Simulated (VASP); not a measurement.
# BaTiO3 (Amm2) in VASP: single point with PBE

Aim: the single point of BaTiO3 with PBE.

All numbers are computed with VASP 6.6.1; they aren't measurements. Logs are shortened: lines on timing, memory, paths and dates and some standing lists are left out, and cuts for length are marked.

### 1 The cell of the first run

It takes space group Amm2 (No. 38, orthorhombic). The conventional cell has a = 3.986 Å, b = 5.674 Å, c = 5.690 Å, α = 90.00°, β = 90.00°, γ = 90.00°. Ba (site symmetry mm2) has 12 O at 2.77 to 2.92 Å and 8 Ti at 3.42 to 3.53 Å within 3.7 Å. Ti (site symmetry mm2) has 6 O at 1.93 to 2.09 Å within 2.6 Å. Within 2.6 Å of O (site symmetry mm2) lie 2 Ti at 2.00 Å. Within 2.6 Å of O (site symmetry m) lie 2 Ti at 1.93 to 2.09 Å.

### 2 Single point, PBE

INCAR

```
PREC     = Accurate       # precision mode
ENCUT    = 520            # plane-wave cutoff, eV
EDIFF    = 1E-6           # SCF threshold, eV
ISMEAR   = 0              # smearing method
SIGMA    = 0.05           # smearing width, eV
LREAL    = Auto         
LASPH    = True           # aspherical terms in the spheres
NELM     = 60             # most SCF steps
ALGO     = Normal         # electronic algorithm
ISIF     = 2              # what is computed and relaxed
LWAVE    = False          # write WAVECAR
LCHARG   = True           # write CHGCAR
GGA      = PE             # functional
LELF     = True           # ELF
LVHAR    = True         
NBANDS   = 186            # bands
```

KPOINTS

```
Automatic mesh
0
Gamma
  2 2 2
```

POSCAR

```
BaTiO3
1.0
    7.9710000000      0.0000000000      0.0000000000
    0.0000000000      5.6738000000      5.6903000000
    0.0000000000     -5.6738000000      5.6903000000
Ba Ti O
8 8 24
Direct
    0.0000000000      0.0000000000      0.0000000000
    0.0000000000      0.0000000000      0.5000000000
    0.0000000000      0.5000000000      0.0000000000
    0.0000000000      0.5000000000      0.5000000000
    0.5000000000      0.0000000000      0.0000000000
    0.5000000000      0.0000000000      0.5000000000
    0.5000000000      0.5000000000      0.0000000000
    0.5000000000      0.5000000000      0.5000000000
    0.2500000000      0.2562000000      0.2562000000
    0.2500000000      0.2562000000      0.7562000000
    0.2500000000      0.7562000000      0.2562000000
    0.2500000000      0.7562000000      0.7562000000
    0.7500000000      0.2562000000      0.2562000000
    0.7500000000      0.2562000000      0.7562000000
    0.7500000000      0.7562000000      0.2562000000
    0.7500000000      0.7562000000      0.7562000000
    0.0000000000      0.2437000000      0.2437000000
    0.0000000000      0.2437000000      0.7437000000
    0.0000000000      0.7437000000      0.2437000000
    0.0000000000      0.7437000000      0.7437000000
    0.5000000000      0.2437000000      0.2437000000
    0.5000000000      0.2437000000      0.7437000000
    0.5000000000      0.7437000000      0.2437000000
    0.5000000000      0.7437000000      0.7437000000
    0.2500000000      0.2526200000      0.4959200000
    0.2500000000      0.2526200000      0.9959200000
    0.2500000000      0.7526200000      0.4959200000
    0.2500000000      0.7526200000      0.9959200000
    0.7500000000      0.2526200000      0.4959200000
    0.7500000000      0.2526200000      0.9959200000
    0.7500000000      0.7526200000      0.4959200000
    0.7500000000      0.7526200000      0.9959200000
    0.2500000000      0.4959200000      0.2526200000
    0.2500000000      0.4959200000      0.7526200000
    0.2500000000      0.9959200000      0.2526200000
    0.2500000000      0.9959200000      0.7526200000
    0.7500000000      0.4959200000      0.2526200000
    0.7500000000      0.4959200000      0.7526200000
    0.7500000000      0.9959200000      0.2526200000
    0.7500000000      0.9959200000      0.7526200000
```

Potentials or basis: VASP PAW PBE potentials, release 64 (Ba_sv, Ti_sv, O).

On the command line:

```bash
$ cat potpaw_PBE.64/Ba_sv/POTCAR potpaw_PBE.64/Ti_sv/POTCAR potpaw_PBE.64/O/POTCAR > POTCAR
$ mpirun -np 1 vasp_std > vasp.out
```

OUTCAR:

```text
PREC = Accurate
   ENCUT = 520
   EDIFF = 1E-6
   ISMEAR = 0
   LREAL = Auto
   LASPH = True
   NELM = 60
   ISIF = 2
   GGA = PE

 ion  position               nearest neighbor table
   1  0.000  0.000  0.000-  17 2.77  28 2.81  32 2.81  36 2.81  40 2.81  18 2.84  19 2.84  35 2.84
                            30 2.84  39 2.84  26 2.84  20 2.92  12 3.42  16 3.42  10 3.47  14 3.47
   2  0.000  0.000  0.500-  18 2.77  27 2.81  31 2.81  35 2.81  39 2.81  17 2.84  20 2.84  29 2.84
                            36 2.84  25 2.84  40 2.84  19 2.92  11 3.42  15 3.42  12 3.47  13 3.47
   3  0.000  0.500  0.000-  19 2.77  26 2.81  30 2.81  34 2.81  38 2.81  17 2.84  20 2.84  33 2.84
                            28 2.84  37 2.84  32 2.84  18 2.92  10 3.42  14 3.42  12 3.47  13 3.47
   4  0.000  0.500  0.500-  20 2.77  25 2.81  29 2.81  33 2.81  37 2.81  19 2.84  18 2.84  27 2.84
                            34 2.84  31 2.84  38 2.84  17 2.92   9 3.42  13 3.42  11 3.47  10 3.47
   5  0.500  0.000  0.000-  21 2.77  28 2.81  32 2.81  36 2.81  40 2.81  22 2.84  23 2.84  35 2.84
                            30 2.84  39 2.84  26 2.84  24 2.92  12 3.42  16 3.42  10 3.47  14 3.47
   6  0.500  0.000  0.500-  22 2.77  27 2.81  31 2.81  35 2.81  39 2.81  21 2.84  24 2.84  29 2.84
                            36 2.84  25 2.84  40 2.84  23 2.92  11 3.42  15 3.42  12 3.47  13 3.47
   7  0.500  0.500  0.000-  23 2.77  26 2.81  30 2.81  34 2.81  38 2.81  21 2.84  24 2.84  33 2.84
                            28 2.84  37 2.84  32 2.84  22 2.92  10 3.42  14 3.42  12 3.47  13 3.47
   8  0.500  0.500  0.500-  24 2.77  25 2.81  29 2.81  33 2.81  37 2.81  23 2.84  22 2.84  27 2.84
                            34 2.84  31 2.84  38 2.84  21 2.92   9 3.42  13 3.42  11 3.47  10 3.47
   9  0.250  0.256  0.256-  25 1.93  33 1.93  17 2.00  21 2.00  26 2.09  35 2.09   4 3.42   8 3.42
[... 47 lines left out ...]
 A1 = (   0.0000000000,   5.6738000000,  -5.6903000000)
 A2 = (   0.0000000000,   5.6738000000,   5.6903000000)
 A3 = (   7.9710000000,   0.0000000000,   0.0000000000)

Analysis of symmetry for initial positions (statically):
=====================================================================
 Subroutine PRICEL returns following result:

  LATTYP: Found a base centered orthorhombic cell.
 ALAT       =     5.6738000000
 B/A-ratio  =     1.0029081039
 C/A-ratio  =     0.7024392823

  Lattice vectors:

 A1 = (   0.0000000000,   2.8369000000,  -2.8451500000)
 A2 = (   0.0000000000,   2.8369000000,   2.8451500000)
 A3 = (   3.9855000000,   0.0000000000,   0.0000000000)

   8 primitive cells build up your supercell.

 Routine SETGRP: Setting up the symmetry group for a
 base centered orthorhombic supercell.

 Subroutine GETGRP returns: Found  4 space group operations
 (whereof  4 operations were pure point group operations)
 out of a pool of  8 trial point group operations.

The static configuration has the point symmetry C_2v.

Analysis of symmetry for dynamics (positions and initial velocities):
=====================================================================
 Subroutine PRICEL returns following result:

  LATTYP: Found a base centered orthorhombic cell.
 ALAT       =     5.6738000000
 B/A-ratio  =     1.0029081039
 C/A-ratio  =     0.7024392823

  Lattice vectors:

 A1 = (   0.0000000000,   2.8369000000,  -2.8451500000)
 A2 = (   0.0000000000,   2.8369000000,   2.8451500000)
 A3 = (   3.9855000000,   0.0000000000,   0.0000000000)

   8 primitive cells build up your supercell.

 Routine SETGRP: Setting up the symmetry group for a
 base centered orthorhombic supercell.

 Subroutine GETGRP returns: Found  4 space group operations
 (whereof  4 operations were pure point group operations)
 out of a pool of  8 trial point group operations.

The dynamic configuration has the point symmetry C_2v.

 Subroutine INISYM returns: Found  4 space group operations
 (whereof  4 operations are pure point group operations),
 and found     8 'primitive' translations

----------------------------------------------------------------------------------------

                                     Primitive cell

  volume of cell :      64.3372

  direct lattice vectors                    reciprocal lattice vectors
     0.000000000  2.836900000 -2.845150000     0.000000000  0.176248722 -0.175737659
     0.000000000  2.836900000  2.845150000     0.000000000  0.176248722  0.175737659
     3.985500000  0.000000000  0.000000000     0.250909547  0.000000000  0.000000000

  length of vectors
     4.017820321  4.017820321  3.985500000     0.248892219  0.248892219  0.250909547

  position of ions in fractional coordinates (direct lattice)
     0.000000000  0.000000000  0.000000000
     0.487600000  0.512400000  0.500000000
     0.512600000  0.487400000  0.000000000
     0.008160000  0.505240000  0.500000000
     0.494760000  0.991840000  0.500000000

  ion indices of the primitive-cell ions
   primitive index   ion index
                 1           1
                 2          12
                 3          17
                 4          28
                 5          36

----------------------------------------------------------------------------------------

 KPOINTS: Automatic mesh

Automatic generation of k-mesh.
 Grid dimensions read from file:
 generate k-points for:    2    2    2

 Generating k-lattice:

  Cartesian coordinates                     Fractional coordinates (reciprocal lattice)
     0.062727387  0.000000000  0.000000000     0.500000000  0.000000000  0.000000000
     0.000000000  0.044062181  0.043934415     0.000000000  0.500000000  0.000000000
     0.000000000 -0.044062181  0.043934415     0.000000000  0.000000000  0.500000000

  Length of vectors
     0.062727387  0.062223055  0.062223055

  Shift w.r.t. Gamma in fractional coordinates (k-lattice)
     0.000000000  0.000000000  0.000000000

 Subroutine IBZKPT returns following result:
 ===========================================

 Found      6 irreducible k-points:

 Following reciprocal coordinates:
            Coordinates               Weight
  0.000000  0.000000  0.000000      1.000000
  0.500000  0.000000  0.000000      1.000000
  0.000000  0.500000  0.000000      2.000000
  0.500000  0.500000  0.000000      2.000000
  0.000000  0.500000  0.500000      1.000000
  0.500000  0.500000  0.500000      1.000000
   k-points           NKPTS =      6   k-points in BZ     NKDIM =      6   number of bands    NBANDS=    186
   number of dos      NEDOS =    301   number of ions     NIONS =     40
   total plane-waves  NPLWV = 216000
   dimension x,y,z NGX =    60 NGY =   60 NGZ =   60
   dimension x,y,z NGXF=   120 NGYF=  120 NGZF=  120
   ions per type =               8   8  24
   NGX,Y,Z   is equivalent  to a cutoff of  12.51, 12.41, 12.41 a.u.
   NGXF,Y,Z  is equivalent  to a cutoff of  25.03, 24.83, 24.83 a.u.
 SYSTEM =  unknown system
   PREC   = accura    normal or accurate (medium, high low for compatibility)
   ISTART =      0    job   : 0-new  1-cont  2-samecut
   ICHARG =      2    charge: 1-file 2-atom 10-const
   ISPIN  =      1    spin polarized calculation?
   LNONCOLLINEAR =      F non collinear calculations
   LSORBIT =      F    spin-orbit coupling
   LASPH  =      T    aspherical Exc in radial PAW
   ENCUT  =  520.0 eV  38.22 Ry    6.18 a.u.  14.82 14.94 14.94*2*pi/ulx,y,z
   NELM   =     60;   NELMIN=  2; NELMDL= -5     # of ELM steps
   EDIFF  = 0.1E-05   stopping-criterion for ELM
   LREAL  =      T    real-space projection
   EDIFFG = 0.1E-04   stopping-criterion for IOM
   NSW    =      0    number of steps for IOM
   IBRION =     -1    ionic relax: 0-MD 1-quasi-New 2-CG
   NFREE  =      0    steps in history (QN), initial steepest desc. (CG)
   ISIF   =      2    stress and relaxation
   ISYM   =      2    0-nonsym 1-usesym 2-fastsym
   POTIM  = 0.5000    time-step for ionic-motion
   TEBEG  =    0.0;   TEEND  =   0.0 temperature during run
   PSTRESS=    0.0 pullay stress
   NELECT =     320.0000    total number of electrons
   NUPDOWN=      -1.0000    fix difference up-down
   EMIN   =  10.00;   EMAX   =-10.00  energy-range for DOS
   EFERMI =   0.00;   METHOD = LEGACY
   ISMEAR =     0;   SIGMA  =   0.05  broadening in eV -4-tet -1-fermi 0-gaus
   EFERMI_NEDOS =   21; number of points for ismear=-14 and -15
   IALGO  =     38    algorithm
   IMIX   =      4    mixing-type and parameters
     AMIX     =   0.40;   BMIX     =  1.00
     AMIX_MAG =   1.60;   BMIX_MAG =  1.00
  volume/ion in A,a.u.               =      12.87        86.83
  Fermi-wavevector in a.u.,A,eV,Ry     =   1.397250  2.640420 26.562762  1.952308
  Thomas-Fermi vector in A             =   2.520525
   LORBIT       =      0    0 simple, 1 ext, 2 COOP (PROOUT), +10 PAW based schemes
   GGA     = PE    functional components
   LHFCALC =     F    Hartree Fock is set to
   AEXX    =    0.0000 exact exchange contribution
   IVDW    =     0    specifies the selected vdW correction
   LEPSILON=     F    determine dielectric tensor
   LRPA    =     F    only Hartree local field effects (RPA)
 non-spin polarized calculation
 Gauss-broadening in eV      SIGMA  =   0.05
  energy-cutoff  :      520.00
  volume of cell :      514.70
 maximum number of plane-waves:     13884
 NGX is ok and might be reduce to    60

 number of electron     319.9999957 magnetization

 Free energy of the ion-electron system (eV)
  ---------------------------------------------------
  ext. energy  EPLUGINS =         0.00000000
  ---------------------------------------------------
  free energy    TOTEN  =      -319.72079095 eV

  energy without entropy =     -319.72079095  energy(sigma->0) =     -319.72079095

 E-fermi :   4.1748     XC(G=0): -11.2375

 val. band max:        3.8086685001   @ k =   0.0000   0.0000   0.0000
 cond. band min:       5.6494381073   @ k =   0.0000   0.0000   0.0000
 fundamental gap:      1.8407696072
 Fermi energy:         4.1747821063

 k-point     1 :       0.0000    0.0000    0.0000
  band No.  band energies     occupation
      1     -52.7740      2.00000
      2     -52.7730      2.00000
      3     -52.7730      2.00000
      4     -52.7729      2.00000
      5     -52.7721      2.00000
      6     -52.7720      2.00000
[... 1039 lines left out ...]
    171       7.0312      0.00000
    172       7.0312      0.00000
 [bands above 172 left out]

------------------------ aborting loop because EDIFF is reached ----------------------------------------

  FORCE on cell =-STRESS in cart. coord.  units (eV):
  Direction    XX          YY          ZZ          XY          YZ          ZX
  --------------------------------------------------------------------------------------
  -------------------------------------------------------------------------------------
  Total       13.3907793     14.1092720     12.1115769      0.0000000      0.0000000      0.0000000
  in kB       41.6835255     43.9200875     37.7015567      0.0000000      0.0000000      0.0000000
  external PRESSURE =      41.1017232 kB  Pullay stress =       0.0000000 kB

 VOLUME and BASIS-vectors are now :
 -----------------------------------------------------------------------------
  energy-cutoff  :      520.00
  volume of cell :      514.70
      direct lattice vectors                 reciprocal lattice vectors
     7.971000000  0.000000000  0.000000000     0.125454774  0.000000000  0.000000000
     0.000000000  5.673800000  5.690300000     0.000000000  0.088124361  0.087868829
     0.000000000 -5.673800000  5.690300000     0.000000000 -0.088124361  0.087868829

 POSITION                                       TOTAL-FORCE (eV/Angst)
 -----------------------------------------------------------------------------------
      0.00000      0.00000      0.00000        -0.000000      0.000000      0.156568
      0.00000     -2.83690      2.84515         0.000000      0.000000      0.156568
      0.00000      2.83690      2.84515         0.000000      0.000000      0.156568
      0.00000      0.00000      5.69030         0.000000      0.000000      0.156568
      3.98550      0.00000      0.00000         0.000000      0.000000      0.156568
      3.98550     -2.83690      2.84515         0.000000      0.000000      0.156568
[... 32 lines left out ...]
      5.97825      4.21734      7.10457         0.000000      0.018815     -0.285990
      5.97825      1.38044      9.94972         0.000000      0.018815     -0.285990
 -----------------------------------------------------------------------------------
    total drift:                                0.000000      0.000007      0.027383

  FREE ENERGIE OF THE ION-ELECTRON SYSTEM (eV)
  ---------------------------------------------------
  free  energy   TOTEN  =      -319.7207909543 eV

  energy  without entropy=     -319.7207909543  energy(sigma->0) =     -319.72079095
```

It took 24 min on 1 thread of Oxide Virtual Turin-like, shared host; peak memory 0.68 GiB.

What came out:

```
Free energy            : -319.7208 eV
Pressure               : 4.1 GPa
Largest force          : 0.287 eV/Å
Band gap on the k mesh : 1.84 eV
```

Forces on the atoms (eV/Å):
```
Ba   0.000  0.000  0.157
Ba   0.000  0.000  0.157
Ba   0.000  0.000  0.157
Ba   0.000  0.000  0.157
Ba   0.000  0.000  0.157
Ba   0.000  0.000  0.157
Ba   0.000  0.000  0.157
Ba   0.000  0.000  0.157
Ti   0.000  0.000  0.233
Ti   0.000  0.000  0.233
Ti   0.000  0.000  0.233
Ti   0.000  0.000  0.233
Ti   0.000  0.000  0.233
Ti   0.000  0.000  0.233
Ti   0.000  0.000  0.233
Ti   0.000  0.000  0.233
O    0.000  0.000  0.182
O    0.000  0.000  0.182
O    0.000  0.000  0.182
O    0.000  0.000  0.182
O    0.000  0.000  0.182
O    0.000  0.000  0.182
O    0.000  0.000  0.182
O    0.000  0.000  0.182
O    0.000 -0.019 -0.286
O    0.000 -0.019 -0.286
O    0.000 -0.019 -0.286
O    0.000 -0.019 -0.286
O    0.000 -0.019 -0.286
O    0.000 -0.019 -0.286
O    0.000 -0.019 -0.286
O    0.000 -0.019 -0.286
O    0.000  0.019 -0.286
O    0.000  0.019 -0.286
O    0.000  0.019 -0.286
O    0.000  0.019 -0.286
O    0.000  0.019 -0.286
O    0.000  0.019 -0.286
O    0.000  0.019 -0.286
O    0.000  0.019 -0.286
```

Stress tensor (GPa, compression positive):
```
4.17 0.00 0.00
0.00 4.39 0.00
0.00 0.00 3.77
```

Caveat: the cell stands under pressure; spin-orbit coupling is left out, which moves the levels of the heavy elements.
